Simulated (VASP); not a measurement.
# ZnCd2Te2 in VASP: relaxation of the atoms with PBE

Aim: the relaxation of the atoms of ZnCd2Te2 with PBE.

All numbers are computed with VASP 6.6.1; they aren't measurements. Logs are shortened: lines on timing, memory, paths and dates and some standing lists are left out, and cuts for length are marked.

## Step 1: The cell of the first run

The cell holds a slab with vacuum, 5 atoms: a = 4.679 Å, b = 4.679 Å, c = 20.081 Å, α = 90.00°, β = 90.00°, γ = 120.00°.

## Step 2: Relaxation of the atoms, PBE

File INCAR:

```
ALGO = Normal ; DIPOL = 0.5 0.5 0.367
EDIFF = 1E-7 ; EDIFFG = -0.025
ENCUT = 520 ; GGA = PE
IBRION = 2 ; IDIPOL = 3
ISIF = 2 ; ISMEAR = 0
KPAR = 4 ; LASPH = T
LCHARG = F ; LDIPOL = T
LREAL = F ; LWAVE = F
NELM = 60 ; NSW = 36
PREC = Accurate ; SIGMA = 0.05
```

File KPOINTS:

```
k-points
0
Gamma
  6 6 1
```

File POSCAR:

```
ZnCd2Te2
1.0
    4.6794578583      0.0000000000      0.0000000000
   -2.3397289292      4.0525293813      0.0000000000
    0.0000000000      0.0000000000     20.0807280860
Te Cd Zn
2 2 1
Selective dynamics
Direct
    0.0000000000      0.0000000000      0.1991959646  F F F
    0.3333333333      0.6666666667      0.4037116126  F F F
    0.3333333333      0.6666666667      0.2467634796  F F F
    0.6666666667      0.3333333333      0.4273116019  F F F
    1.5555555556      0.5555555556      0.5598452721  F F T
```

Potentials or basis: VASP PAW PBE potentials, release 64 (Te, Cd, Zn).

On the command line:

```bash
$ cat potpaw_PBE.64/Te/POTCAR potpaw_PBE.64/Cd/POTCAR potpaw_PBE.64/Zn/POTCAR > POTCAR
$ mpirun -np 4 vasp_std > vasp.out
```

OUTCAR:

```text
EDIFF = 1E-7
   EDIFFG = -0.025
   ENCUT = 520
   GGA = PE
   IBRION = 2
   ISIF = 2
   ISMEAR = 0
   LASPH = T
   LREAL = F
   NELM = 60
   NSW = 36
   PREC = Accurate

 ion  position               nearest neighbor table
   1  0.000  0.000  0.199-   3 2.87   3 2.87   3 2.87
   2  0.333  0.667  0.404-   4 2.74   4 2.74   4 2.74   3 3.15
   3  0.333  0.667  0.247-   1 2.87   1 2.87   1 2.87   2 3.15
   4  0.667  0.333  0.427-   2 2.74   2 2.74   2 2.74   5 3.00
   5  0.556  0.556  0.560-   4 3.00

  LATTYP: Found a hexagonal cell.
 ALAT       =     4.6794578583
 C/A-ratio  =     4.2912509727

  Lattice vectors:

 A1 = (   4.6794578583,   0.0000000000,   0.0000000000)
 A2 = (  -2.3397289292,   4.0525293813,   0.0000000000)
 A3 = (   0.0000000000,   0.0000000000,  20.0807280860)

Analysis of symmetry for initial positions (statically):
=====================================================================
 Subroutine PRICEL returns:
 Original cell was already a primitive cell.

 Routine SETGRP: Setting up the symmetry group for a
 hexagonal supercell.

 Subroutine GETGRP returns: Found  1 space group operations
 (whereof  1 operations were pure point group operations)
 out of a pool of 24 trial point group operations.

The static configuration has the point symmetry C_1 .

Analysis of symmetry for dynamics (positions and initial velocities):
=====================================================================
 Subroutine PRICEL returns:
 Original cell was already a primitive cell.

 Routine SETGRP: Setting up the symmetry group for a
 hexagonal supercell.

 Subroutine GETGRP returns: Found  1 space group operations
 (whereof  1 operations were pure point group operations)
 out of a pool of 24 trial point group operations.

The dynamic configuration has the point symmetry C_1 .

Analysis of constrained symmetry for selective dynamics:
=====================================================================
 Subroutine PRICEL returns:
 Original cell was already a primitive cell.

 Routine SETGRP: Setting up the symmetry group for a
 hexagonal supercell.

 Subroutine GETGRP returns: Found  1 space group operations
 (whereof  1 operations were pure point group operations)
 out of a pool of 24 trial point group operations.

The constrained configuration has the point symmetry C_1 .

 Subroutine INISYM returns: Found  1 space group operations
 (whereof  1 operations are pure point group operations),
 and found     1 'primitive' translations

----------------------------------------------------------------------------------------

                                     Primitive cell

  volume of cell :     380.8037

  direct lattice vectors                    reciprocal lattice vectors
     4.679457858  0.000000000  0.000000000     0.213699969  0.123379735  0.000000000
    -2.339728929  4.052529381  0.000000000     0.000000000  0.246759469  0.000000000
     0.000000000  0.000000000 20.080728086     0.000000000  0.000000000  0.049798991

  length of vectors
     4.679457858  4.679457858 20.080728086     0.246759469  0.246759469  0.049798991

  position of ions in fractional coordinates (direct lattice)
     0.000000000  0.000000000  0.199195965
     0.333333333  0.666666667  0.403711613
     0.333333333  0.666666667  0.246763480
     0.666666667  0.333333333  0.427311602
     0.555555556  0.555555556  0.559845272

  ion indices of the primitive-cell ions
   primitive index   ion index
                 1           1
                 2           2
                 3           3
                 4           4
                 5           5

----------------------------------------------------------------------------------------

 KPOINTS: k-points

Automatic generation of k-mesh.
 Grid dimensions read from file:
 generate k-points for:    6    6    1

 Generating k-lattice:

  Cartesian coordinates                     Fractional coordinates (reciprocal lattice)
     0.035616662  0.020563289  0.000000000     0.166666667  0.000000000  0.000000000
     0.000000000  0.041126578  0.000000000     0.000000000  0.166666667  0.000000000
     0.000000000  0.000000000  0.049798991     0.000000000  0.000000000  1.000000000

  Length of vectors
     0.041126578  0.041126578  0.049798991

  Shift w.r.t. Gamma in fractional coordinates (k-lattice)
     0.000000000  0.000000000  0.000000000

 Subroutine IBZKPT returns following result:
 ===========================================

 Found     20 irreducible k-points:

 Following reciprocal coordinates:
            Coordinates               Weight
  0.000000  0.000000  0.000000      1.000000
  0.166667  0.000000  0.000000      2.000000
  0.000000  0.166667  0.000000      2.000000
 -0.166667  0.166667  0.000000      2.000000
  0.333333  0.000000  0.000000      2.000000
  0.000000  0.333333  0.000000      2.000000
[... 12 lines left out ...]
  0.500000 -0.166667  0.000000      2.000000
  0.333333  0.333333  0.000000      2.000000
   k-points           NKPTS =     20   k-points in BZ     NKDIM =     20   number of bands    NBANDS=     28
   number of dos      NEDOS =    301   number of ions     NIONS =      5
   total plane-waves  NPLWV = 194400
   dimension x,y,z NGX =    36 NGY =   36 NGZ =  150
   dimension x,y,z NGXF=    72 NGYF=   72 NGZF=  300
   ions per type =               2   2   1
   NGX,Y,Z   is equivalent  to a cutoff of  12.79, 12.79, 12.42 a.u.
   NGXF,Y,Z  is equivalent  to a cutoff of  25.58, 25.58, 24.84 a.u.
 SYSTEM =  unknown system
   PREC   = accura    normal or accurate (medium, high low for compatibility)
   ISTART =      0    job   : 0-new  1-cont  2-samecut
   ICHARG =      2    charge: 1-file 2-atom 10-const
   ISPIN  =      1    spin polarized calculation?
   LNONCOLLINEAR =      F non collinear calculations
   LSORBIT =      F    spin-orbit coupling
   LASPH  =      T    aspherical Exc in radial PAW
   ENCUT  =  520.0 eV  38.22 Ry    6.18 a.u.   8.70  8.70 37.34*2*pi/ulx,y,z
   NELM   =     60;   NELMIN=  2; NELMDL= -5     # of ELM steps
   EDIFF  = 0.1E-06   stopping-criterion for ELM
   LREAL  =      F    real-space projection
   EDIFFG = -.3E-01   stopping-criterion for IOM
   NSW    =     36    number of steps for IOM
   IBRION =      2    ionic relax: 0-MD 1-quasi-New 2-CG
   NFREE  =      1    steps in history (QN), initial steepest desc. (CG)
   ISIF   =      2    stress and relaxation
   ISYM   =      2    0-nonsym 1-usesym 2-fastsym
   POTIM  = 0.5000    time-step for ionic-motion
   TEBEG  =    0.0;   TEEND  =   0.0 temperature during run
   PSTRESS=    0.0 pullay stress
   NELECT =      48.0000    total number of electrons
   NUPDOWN=      -1.0000    fix difference up-down
   EMIN   =  10.00;   EMAX   =-10.00  energy-range for DOS
   EFERMI =   0.00;   METHOD = LEGACY
   ISMEAR =     0;   SIGMA  =   0.05  broadening in eV -4-tet -1-fermi 0-gaus
   EFERMI_NEDOS =   21; number of points for ismear=-14 and -15
   IALGO  =     38    algorithm
   IMIX   =      4    mixing-type and parameters
     AMIX     =   0.40;   BMIX     =  1.00
     AMIX_MAG =   1.60;   BMIX_MAG =  1.00
  volume/ion in A,a.u.               =      76.16       513.96
  Fermi-wavevector in a.u.,A,eV,Ry     =   0.820833  1.551150  9.167156  0.673767
  Thomas-Fermi vector in A             =   1.931885
   LORBIT       =      0    0 simple, 1 ext, 2 COOP (PROOUT), +10 PAW based schemes
   GGA     = PE    functional components
   LHFCALC =     F    Hartree Fock is set to
   AEXX    =    0.0000 exact exchange contribution
   IVDW    =     0    specifies the selected vdW correction
   LEPSILON=     F    determine dielectric tensor
   LRPA    =     F    only Hartree local field effects (RPA)
 conjugate gradient relaxation of ions
 non-spin polarized calculation
 Gauss-broadening in eV      SIGMA  =   0.05
  energy-cutoff  :      520.00
  volume of cell :      380.80
 maximum number of plane-waves:     10277
   NGX = 17   NGY = 17   NGZ = 75

--------------------------------------- Ionic step        1  -------------------------------------------

 number of electron      48.0000004 magnetization

 Free energy of the ion-electron system (eV)
  ---------------------------------------------------
  ext. energy  EPLUGINS =         0.00000000
  ---------------------------------------------------
  free energy    TOTEN  =        -8.82253002 eV

  energy without entropy =       -8.82096288  energy(sigma->0) =       -8.82174645

------------------------ aborting loop because EDIFF is reached ----------------------------------------

  FORCE on cell =-STRESS in cart. coord.  units (eV):
  Direction    XX          YY          ZZ          XY          YZ          ZX
  --------------------------------------------------------------------------------------
  -------------------------------------------------------------------------------------
  Total        0.7531787      0.3754448      0.1687093     -0.1609180     -0.3386437      0.5946366
  in kB        3.1688919      1.5796304      0.7098204     -0.6770397     -1.4247949      2.5018489
  external PRESSURE =       1.8194475 kB  Pullay stress =       0.0000000 kB
[... 180 lines left out ...]
  energy  without entropy=       -8.8399542822  energy(sigma->0) =       -8.84073787

--------------------------------------- Ionic step        6  -------------------------------------------

 number of electron      47.9999981 magnetization

 dipolmoment           0.000000      0.000000     -0.240310 electrons x Angstroem

 Free energy of the ion-electron system (eV)
  ---------------------------------------------------
  ext. energy  EPLUGINS =         0.00000000
  ---------------------------------------------------
  free energy    TOTEN  =        -8.84354185 eV

  energy without entropy =       -8.84197467  energy(sigma->0) =       -8.84275826

 E-fermi :  -1.4813     XC(G=0):  -4.5533

 val. band max:       -1.4813786439   @ k =   0.0000   0.0000   0.0000
 cond. band min:      -1.4811322977   @ k =   0.0000   0.0000   0.0000
 fundamental gap:      0.0002463462
 Fermi energy:        -1.4812554708

 k-point     1 :       0.0000    0.0000    0.0000
  band No.  band energies     occupation
      1     -13.7984      2.00000
      2     -11.6617      2.00000
      3     -11.2778      2.00000
      4     -11.2770      2.00000
      5     -10.9867      2.00000
      6     -10.9783      2.00000
[... 609 lines left out ...]
     27       0.6149      0.00000
     28       1.5227      0.00000

------------------------ aborting loop because EDIFF is reached ----------------------------------------

 vacuum level on the upper side and lower side of the slab       (xc-potential included)        -1.355         0.923

  FORCE on cell =-STRESS in cart. coord.  units (eV):
  Direction    XX          YY          ZZ          XY          YZ          ZX
  --------------------------------------------------------------------------------------
  -------------------------------------------------------------------------------------
  Total        0.4846449      0.3169385     -0.4367764     -0.0546475     -0.2390477      0.3833392
  in kB        2.0390745      1.3334734     -1.8376744     -0.2299215     -1.0057593      1.6128448
  external PRESSURE =       0.5116245 kB  Pullay stress =       0.0000000 kB

 VOLUME and BASIS-vectors are now :
 -----------------------------------------------------------------------------
  energy-cutoff  :      520.00
  volume of cell :      380.80
      direct lattice vectors                 reciprocal lattice vectors
     4.679457858  0.000000000  0.000000000     0.213699969  0.123379735  0.000000000
    -2.339728929  4.052529381  0.000000000     0.000000000  0.246759469  0.000000000
     0.000000000  0.000000000 20.080728086     0.000000000  0.000000000  0.049798991
[... 11 lines left out ...]
  FREE ENERGIE OF THE ION-ELECTRON SYSTEM (eV)
  ---------------------------------------------------
  free  energy   TOTEN  =        -8.8435418518 eV

  energy  without entropy=       -8.8419746680  energy(sigma->0) =       -8.84275826

 reached required accuracy - stopping structural energy minimisation

 vacuum level on the upper side and lower side of the slab         1.726         4.066
```

It took 8.6 min on 4 MPI ranks of Intel Xeon Platinum 8488C (Sapphire Rapids), shared host; peak memory 0.64 GiB.

Results:

```
Free energy               : -8.8435 eV
Energy gained by relaxing : 4.2 meV/atom
Ionic steps               : 6
Band gap on the k mesh    : zero (filled and empty bands touch)
```

Step by step:
```
step  energy change (eV)  largest force on free atoms (eV/Å)  pressure (GPa)
   1              0.0000                              0.1718            0.18
   2             -0.0014                              0.1632            0.18
   3             -0.0052                              0.1434            0.16
   4             -0.0114                              0.1054            0.14
   5             -0.0190                              0.0503            0.10
   6             -0.0210                              0.0199            0.05
```

Final structure:
```xyz
5
Lattice="4.6795 0.0000 0.0000 -2.3397 4.0525 0.0000 0.0000 0.0000 20.0807" Properties=species:S:1:pos:R:3 pbc="T T T"
Te    0.0000    0.0000    4.0000
Te    0.0000    2.7017    8.1068
Cd    0.0000    2.7017    4.9552
Cd    2.3397    1.3508    8.5807
Zn    1.2998    2.2514   11.6233
```

Caveat: spin-orbit coupling is left out, which moves the levels of the heavy elements.
